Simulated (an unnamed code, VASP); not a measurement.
## Two plane-wave programs on ZnSe

```
Zn Se
1.0
     4.06540    0.00000    0.00000
    -2.03270    3.52074    0.00000
     0.00000    0.00000   18.01250
Zn Se
2 2
Direct
  0.33333 0.66667 0.26405
  0.66667 0.33333 0.47925
  0.66667 0.33333 0.24983
  0.33333 0.66667 0.46502
```

Alike in both runs: task single point; functional PBE; dispersion D3(BJ); k mesh 9 × 9 × 1; occupations gaussian, width 0.05 eV; no spin polarisation.

|  | VASP | unnamed code |
| --- | --- | --- |
| version | VASP 6.6.1 | unnamed code |
| potentials or method | VASP PAW PBE potentials, release 64 (Zn, Se), cutoff 400 eV | scalar-relativistic, plane waves, PAW |
| valence electrons in the cell | 36 | 56 |

|  | VASP | unnamed code | unnamed code less VASP |
| --- | --- | --- | --- |
| gap on the k mesh at the Fermi level (eV) | 1.21 | 1.21 | -0.002 |
| least direct gap on the mesh (eV) | 1.21 | 1.21 | -0.002 |
| rms of the force components (eV/Å) | 0.069 | 0.068 | -0.0008 |

VASP's potentials hold 36 valence electrons a cell and the unnamed code's 56, so a difference there can come from the potentials and not from the codes.

Time and hardware:

|  | VASP | unnamed code |
| --- | --- | --- |
| wall time | not given | 12 s |
| run on | 1 core | 1 thread |
| processor | Intel Xeon Platinum 8559C (Emerald Rapids) | Arm Neoverse V2 |
| launch command | `mpirun -np 1 vasp_std > vasp.out` | `dft run input.yaml --threads 1 --pin off --max-ram 3072MiB --backend cpu --events-out ev --progress --plain --runs-dir out` |

Each run was timed once on a host shared with other jobs, which can slow it. A run may also have computed things that aren't shown. The unnamed code was a development build.
